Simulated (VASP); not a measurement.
# Fe (Pm-3m) in VASP: notebook

The runs below take Fe through single point, relaxation of cell and atoms, with RPBE.

Everything below comes from runs of VASP 6.6.1. Logs are shortened: lines on timing, memory, paths and dates and some standing lists are left out, and cuts for length are marked.

## (1) The cell of the first run

The structure is cubic, space group Pm-3m (No. 221). Conventional cell: a = 2.376 Å, b = 2.376 Å, c = 2.376 Å, α = 90.00°, β = 90.00°, γ = 90.00°. Within 3.1 Å of Fe (site symmetry m-3m) lie 6 Fe at 2.38 Å.

## (2) Single point, RPBE (volume scaled by 1.12)

INCAR reads:

```
SYSTEM = Fe
PREC = Accurate ; ENCUT = 520
EDIFF = 1E-7 ; ISMEAR = -1
SIGMA = 0.1 ; LREAL = .FALSE.
LASPH = .TRUE. ; NELM = 60
ALGO = Normal ; ISIF = 2
LWAVE = .FALSE. ; LCHARG = .TRUE.
GGA = RP ; LELF = .TRUE.
LVHAR = .TRUE. ; NBANDS = 10
```

KPOINTS reads:

```
regular mesh
0
G
  15 15 15
  0 0 0
```

POSCAR reads:

```
Fe
1.0
    2.3760799586      0.0000000000      0.0000000000
    0.0000000000      2.3760799586      0.0000000000
    0.0000000000      0.0000000000      2.3760799586
Fe
1
Direct
    0.0000000000      0.0000000000      0.0000000000
```

Potentials or basis: VASP PAW PBE potentials, release 64 (Fe).

Launch:

```sh
$ cat potpaw_PBE.64/Fe/POTCAR > POTCAR
$ mpirun -np 1 vasp_std > vasp.out
```

OUTCAR:

```text
SYSTEM = Fe
   PREC = Accurate
   ENCUT = 520
   EDIFF = 1E-7
   ISMEAR = -1
   LREAL = .FALSE.
   LASPH = .TRUE.
   NELM = 60
   ISIF = 2
   GGA = RP

 ion  position               nearest neighbor table
   1  0.000  0.000  0.000-

  LATTYP: Found a simple cubic cell.
 ALAT       =     2.3760799586

  Lattice vectors:

 A1 = (   2.3760799586,   0.0000000000,   0.0000000000)
 A2 = (   0.0000000000,   2.3760799586,   0.0000000000)
 A3 = (   0.0000000000,   0.0000000000,   2.3760799586)

Analysis of symmetry for initial positions (statically):
=====================================================================
 Subroutine PRICEL returns:
 Original cell was already a primitive cell.

 Routine SETGRP: Setting up the symmetry group for a
 simple cubic supercell.

 Subroutine GETGRP returns: Found 48 space group operations
 (whereof 48 operations were pure point group operations)
 out of a pool of 48 trial point group operations.

The static configuration has the point symmetry O_h .

Analysis of symmetry for dynamics (positions and initial velocities):
=====================================================================
 Subroutine PRICEL returns:
 Original cell was already a primitive cell.

 Routine SETGRP: Setting up the symmetry group for a
 simple cubic supercell.

 Subroutine GETGRP returns: Found 48 space group operations
 (whereof 48 operations were pure point group operations)
 out of a pool of 48 trial point group operations.

The dynamic configuration has the point symmetry O_h .

 Subroutine INISYM returns: Found 48 space group operations
 (whereof 48 operations are pure point group operations),
 and found     1 'primitive' translations

----------------------------------------------------------------------------------------

                                     Primitive cell

  volume of cell :      13.4148

  direct lattice vectors                    reciprocal lattice vectors
     2.376079959  0.000000000  0.000000000     0.420861258  0.000000000  0.000000000
     0.000000000  2.376079959  0.000000000     0.000000000  0.420861258  0.000000000
     0.000000000  0.000000000  2.376079959     0.000000000  0.000000000  0.420861258

  length of vectors
     2.376079959  2.376079959  2.376079959     0.420861258  0.420861258  0.420861258

  position of ions in fractional coordinates (direct lattice)
     0.000000000  0.000000000  0.000000000

  ion indices of the primitive-cell ions
   primitive index   ion index
                 1           1

----------------------------------------------------------------------------------------

 KPOINTS: regular mesh

Automatic generation of k-mesh.
 Grid dimensions read from file:
 generate k-points for:   15   15   15

 Generating k-lattice:

  Cartesian coordinates                     Fractional coordinates (reciprocal lattice)
     0.028057417  0.000000000  0.000000000     0.066666667  0.000000000  0.000000000
     0.000000000  0.028057417  0.000000000     0.000000000  0.066666667  0.000000000
     0.000000000  0.000000000  0.028057417     0.000000000  0.000000000  0.066666667

  Length of vectors
     0.028057417  0.028057417  0.028057417

  Shift w.r.t. Gamma in fractional coordinates (k-lattice)
     0.000000000  0.000000000  0.000000000

 Subroutine IBZKPT returns following result:
 ===========================================

 Found    120 irreducible k-points:

 Following reciprocal coordinates:
            Coordinates               Weight
  0.000000  0.000000  0.000000      1.000000
  0.066667  0.000000  0.000000      6.000000
  0.133333  0.000000  0.000000      6.000000
  0.200000  0.000000  0.000000      6.000000
  0.266667  0.000000  0.000000      6.000000
  0.333333  0.000000  0.000000      6.000000
[... 16 lines left out ...]
  0.266667  0.200000  0.000000     24.000000
  0.333333  0.200000  0.000000     24.000000
 [... further k-points ...]
   k-points           NKPTS =    120   k-points in BZ     NKDIM =    120   number of bands    NBANDS=     10
   number of dos      NEDOS =    301   number of ions     NIONS =      1
   total plane-waves  NPLWV =   5832
   dimension x,y,z NGX =    18 NGY =   18 NGZ =   18
   dimension x,y,z NGXF=    36 NGYF=   36 NGZF=   36
   ions per type =               1
   NGX,Y,Z   is equivalent  to a cutoff of  12.59, 12.59, 12.59 a.u.
   NGXF,Y,Z  is equivalent  to a cutoff of  25.19, 25.19, 25.19 a.u.
 SYSTEM =  Fe
   PREC   = accura    normal or accurate (medium, high low for compatibility)
   ISTART =      0    job   : 0-new  1-cont  2-samecut
   ICHARG =      2    charge: 1-file 2-atom 10-const
   ISPIN  =      1    spin polarized calculation?
   LNONCOLLINEAR =      F non collinear calculations
   LSORBIT =      F    spin-orbit coupling
   LASPH  =      T    aspherical Exc in radial PAW
   ENCUT  =  520.0 eV  38.22 Ry    6.18 a.u.   4.42  4.42  4.42*2*pi/ulx,y,z
   NELM   =     60;   NELMIN=  2; NELMDL= -5     # of ELM steps
   EDIFF  = 0.1E-06   stopping-criterion for ELM
   LREAL  =      F    real-space projection
   EDIFFG = 0.1E-05   stopping-criterion for IOM
   NSW    =      0    number of steps for IOM
   IBRION =     -1    ionic relax: 0-MD 1-quasi-New 2-CG
   NFREE  =      0    steps in history (QN), initial steepest desc. (CG)
   ISIF   =      2    stress and relaxation
   ISYM   =      2    0-nonsym 1-usesym 2-fastsym
   POTIM  = 0.5000    time-step for ionic-motion
   TEBEG  =    0.0;   TEEND  =   0.0 temperature during run
   PSTRESS=    0.0 pullay stress
   NELECT =       8.0000    total number of electrons
   NUPDOWN=      -1.0000    fix difference up-down
   EMIN   =  10.00;   EMAX   =-10.00  energy-range for DOS
   EFERMI =   0.00;   METHOD = LEGACY
   ISMEAR =    -1;   SIGMA  =   0.10  broadening in eV -4-tet -1-fermi 0-gaus
   EFERMI_NEDOS =   21; number of points for ismear=-14 and -15
   IALGO  =     38    algorithm
   IMIX   =      4    mixing-type and parameters
     AMIX     =   0.40;   BMIX     =  1.00
     AMIX_MAG =   1.60;   BMIX_MAG =  1.00
  volume/ion in A,a.u.               =      13.41        90.53
  Fermi-wavevector in a.u.,A,eV,Ry     =   1.377983  2.604010 25.835238  1.898836
  Thomas-Fermi vector in A             =   2.503086
   LORBIT       =      0    0 simple, 1 ext, 2 COOP (PROOUT), +10 PAW based schemes
   GGA     = RP    functional components
   LHFCALC =     F    Hartree Fock is set to
   AEXX    =    0.0000 exact exchange contribution
   IVDW    =     0    specifies the selected vdW correction
   LEPSILON=     F    determine dielectric tensor
   LRPA    =     F    only Hartree local field effects (RPA)
 non-spin polarized calculation
  energy-cutoff  :      520.00
  volume of cell :       13.41
 maximum number of plane-waves:       371
 NGX is ok and might be reduce to    18
   NGX =  9   NGY =  9   NGZ =  9

 number of electron       8.0000010 magnetization

 Free energy of the ion-electron system (eV)
  ---------------------------------------------------
  ext. energy  EPLUGINS =         0.00000000
  ---------------------------------------------------
  free energy    TOTEN  =        -6.55670096 eV

  energy without entropy =       -6.46124319  energy(sigma->0) =       -6.50897208

 E-fermi :   4.5594     XC(G=0): -12.0491

 val. band max:        4.5482396658   @ k =   0.4000   0.2667   0.2000
 cond. band min:       4.5696018257   @ k =   0.2667   0.0667   0.0000
 fundamental gap:      0.0213621599
 Fermi energy:         4.5594101700

 k-point     1 :       0.0000    0.0000    0.0000
  band No.  band energies     occupation
      1      -2.9239      2.00000
      2       1.4462      2.00000
      3       1.4462      2.00000
      4       5.3512      0.00073
      5       5.3512      0.00073
      6       5.3512      0.00073
      7      23.5564      0.00000
      8      23.5564      0.00000
      9      23.5564      0.00000
     10      27.2283      0.00000

 k-point     2 :       0.0667    0.0000    0.0000
  band No.  band energies     occupation
      1      -2.7947      2.00000
      2       1.4678      2.00000
      3       1.5151      2.00000
      4       5.2902      0.00134
      5       5.2902      0.00134
      6       5.3560      0.00069
      7      21.9722      0.00000
      8      23.7373      0.00000
      9      23.7373      0.00000
     10      27.2301      0.00000

 k-point     3 :       0.1333    0.0000    0.0000
  band No.  band energies     occupation
      1      -2.4157      2.00000
      2       1.5292      2.00000
      3       1.7147      2.00000
      4       5.1211      0.00725
      5       5.1211      0.00725
      6       5.3696      0.00061
      7      19.3803      0.00000
      8      24.2671      0.00000
      9      24.2671      0.00000
     10      27.2353      0.00000

 k-point     4 :       0.2000    0.0000    0.0000
  band No.  band energies     occupation
      1      -1.8143      2.00000
      2       1.6209      2.00000
      3       2.0244      2.00000
      4       4.8806      0.07744
      5       4.8806      0.07744
      6       5.3898      0.00049
      7      16.7934      0.00000
      8      25.1115      0.00000
      9      25.1115      0.00000
     10      27.2435      0.00000
[... 222 lines left out ...]
 k-point    22 :       0.2000    0.2000    0.0000
  band No.  band energies     occupation
      1      -0.7962      2.00000
      2       1.9566      2.00000
      3       2.4681      2.00000
      4       4.4455      1.51498
      5       4.8863      0.07331
      6       4.9960      0.02509
      7      17.1148      0.00000
      8      18.7602      0.00000
      9      26.5984      0.00000
     10      28.6495      0.00000

 k-point    23 :       0.2667    0.2000    0.0000
  band No.  band energies     occupation
      1      -0.1274      2.00000
      2       2.0676      2.00000
      3       2.8139      2.00000
      4       4.3431      1.79370
      5       4.6768      0.47247
      6       4.9877      0.02722
      7      15.1794      0.00000
      8      19.0597      0.00000
      9      27.6671      0.00000
     10      28.8570      0.00000

 k-point    24 :       0.3333    0.2000    0.0000
  band No.  band energies     occupation
      1       0.5713      2.00000
      2       2.1387      2.00000
      3       2.9963      2.00000
      4       4.4491      1.50151
      5       4.6212      0.70068
      6       5.0160      0.02058
      7      13.0170      0.00000
      8      19.9776      0.00000
      9      28.0197      0.00000
     10      28.9575      0.00000

 [... further k-points ...]
[... 5 lines left out ...]
  --------------------------------------------------------------------------------------
  -------------------------------------------------------------------------------------
  Total       -1.4183427     -1.4183427     -1.4183427      0.0000000      0.0000000      0.0000000
  in kB     -169.3981221   -169.3981221   -169.3981221      0.0000000      0.0000000      0.0000000
  external PRESSURE =    -169.3981221 kB  Pullay stress =       0.0000000 kB

 VOLUME and BASIS-vectors are now :
 -----------------------------------------------------------------------------
  energy-cutoff  :      520.00
  volume of cell :       13.41
      direct lattice vectors                 reciprocal lattice vectors
     2.376079959  0.000000000  0.000000000     0.420861258  0.000000000  0.000000000
     0.000000000  2.376079959  0.000000000     0.000000000  0.420861258  0.000000000
     0.000000000  0.000000000  2.376079959     0.000000000  0.000000000  0.420861258

 POSITION                                       TOTAL-FORCE (eV/Angst)
 -----------------------------------------------------------------------------------
      0.00000      0.00000      0.00000         0.000000      0.000000      0.000000
 -----------------------------------------------------------------------------------
    total drift:                               -0.000000      0.000000      0.000000

  FREE ENERGIE OF THE ION-ELECTRON SYSTEM (eV)
  ---------------------------------------------------
  free  energy   TOTEN  =        -6.5567009565 eV

  energy  without entropy=       -6.4612431945  energy(sigma->0) =       -6.50897208
```

Wall time 7.9 s (1 thread of Intel Xeon Platinum 8488C (Sapphire Rapids), shared host); peak memory 0.12 GiB.

Results:

```
Free energy            : -6.5567 eV
Pressure               : -16.9 GPa
Band gap on the k mesh : zero (band 4 reaches 6.21 eV, above the bottom of band 5 at 4.02 eV)
```

Levels at points of the mesh, in eV from the Fermi level:
```csv
k point,band 1,band 2,band 3,band 4,band 5,band 6,band 7,band 8,band 9
"(0.00, 0.00, 0.00)",-7.48,-3.11,-3.11,0.79,0.79,0.79,19.00,19.00,19.00
```

Caveat: the cell differs from its parent crystal (volume scaled by 1.12); the PAW data sets were made with another functional, which shifts forces and pressure a little; the run has no spin polarisation.

## (3) Relaxation of cell and atoms, RPBE

This run uses another cell than the first one, of 12.72 Å³/atom, 0.948 times its volume.

INCAR reads:

```
  ALGO = Normal
  EDIFF = 1E-6
  EDIFFG = -0.01
  ENCUT = 600
  GGA = RP
  IBRION = 2
  ISIF = 3
  ISMEAR = -1
  LASPH = True
  LCHARG = False
  LREAL = False
  LWAVE = False
  NELM = 60
  NSW = 80
  PREC = Accurate
  SIGMA = 0.1
```

KPOINTS reads:

```
k-points
0
Gamma
  13 13 13
```

POSCAR reads:

```
Fe
1.0
    2.3342634294      0.0000000000      0.0000000000
    0.0000000000      2.3342634294      0.0000000000
    0.0000000000      0.0000000000      2.3342634294
Fe
1
Direct
    0.0000000000      0.0000000000      0.0000000000
```

Potentials or basis: VASP PAW PBE potentials, release 64 (Fe).

Launch:

```sh
$ cat potpaw_PBE.64/Fe/POTCAR > POTCAR
$ mpirun -np 1 vasp_std > vasp.out
```

It took 12 s on 1 thread of Intel Xeon Platinum 8488C (Sapphire Rapids), shared host; peak memory 0.13 GiB.

The run converged. Its results:

- Free energy: -6.6428 eV
- Relaxed volume: 11.93 Å³/atom
- Relaxed cell: a = 2.285 Å, b = 2.285 Å, c = 2.285 Å, α = 90.00°, β = 90.00°, γ = 90.00°
- Space group after relaxing (to 0.05 Å): Pm-3m (No. 221)
- Energy gained by relaxing: 27.6 meV/atom
- Ionic steps: 3
- Pressure after relaxing: -0.1 GPa
- Band gap on the k mesh: zero (band 4 reaches 7.61 eV, above the bottom of band 5 at 5.12 eV)

Step by step:
| step | energy change (eV) | largest force (eV/Å) | pressure (GPa) | volume (Å³) |
| --- | --- | --- | --- | --- |
| 1 | 0.0000 | 0.0000 | -10.48 | 12.72 |
| 2 | -0.0023 | 0.0000 | 12.67 | 11.25 |
| 3 | -0.0276 | 0.0000 | -0.09 | 11.93 |

Final structure:
```cif
data_structure
_symmetry_space_group_name_H-M 'P 1'
_symmetry_Int_Tables_number 1
_cell_length_a 2.2851
_cell_length_b 2.2851
_cell_length_c 2.2851
_cell_angle_alpha 90.000
_cell_angle_beta 90.000
_cell_angle_gamma 90.000
_cell_volume 11.93
loop_
_atom_site_label
_atom_site_type_symbol
_atom_site_fract_x
_atom_site_fract_y
_atom_site_fract_z
_atom_site_occupancy
Fe1 Fe 0.00000 0.00000 0.00000 1
```

Levels at points of the mesh, in eV from the Fermi level:
| k point | band 1 | band 2 | band 3 | band 4 | band 5 | band 6 | band 7 | band 8 |
| --- | --- | --- | --- | --- | --- | --- | --- | --- |
| (0.00, 0.00, 0.00) | -8.15 | -3.67 | -3.67 | 0.94 | 0.94 | 0.94 | 20.44 | 20.44 |

Caveat: the PAW data sets were made with another functional, which shifts forces and pressure a little; the run has no spin polarisation. Spin polarisation is off, so any magnetic state and its effect on volume and gap are missing.
